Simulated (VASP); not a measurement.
The system is BAs.

```
B As
1.0
     0.00000    2.39187    2.39187
     2.39187    0.00000    2.39187
     2.39187    2.39187    0.00000
B As
1 1
Direct
  0.00000 0.00000 0.00000
  0.25000 0.25000 0.25000
```

Base run:

| Quantity | Value |
| --- | --- |
| Program | VASP 6.6.1 |
| Functional | r2SCAN |
| Potentials or basis | VASP PAW PBE potentials, release 64 (B, As) |
| Cutoff | 550 eV |
| k mesh | 6 × 6 × 6 |
| Occupations | gaussian, width 0.01 eV |
| Spin | no spin polarisation |

Its results: band gap on the k mesh 1.47 eV, indirect (least direct gap 3.44 eV); pressure 0.3 GPa.

Task: The run is repeated on the same cell with these changes: functional from r2SCAN to HSE06; cutoff from 550 eV to 420 eV. What comes out?

Result: Band gap on the k mesh 1.95 eV, indirect (least direct gap 4.11 eV); pressure -1.2 GPa.

HSE06 gives the wider gap, since exact exchange removes part of the self-interaction.

Caveats: the PAW data sets were made with another functional, which shifts forces and pressure a little.

A k mesh can miss the band edges.

Wall time of the runs with 2 atoms in the input: r2SCAN single point, 22 s; HSE06 single point, 4.8 min. They ran on one MPI rank of Intel Xeon Platinum 8375C (Ice Lake). Launch command: `mpirun -np 1 vasp_std > vasp.out`. This isn't a like-for-like benchmark. The hosts were shared with other jobs, which can slow a run.
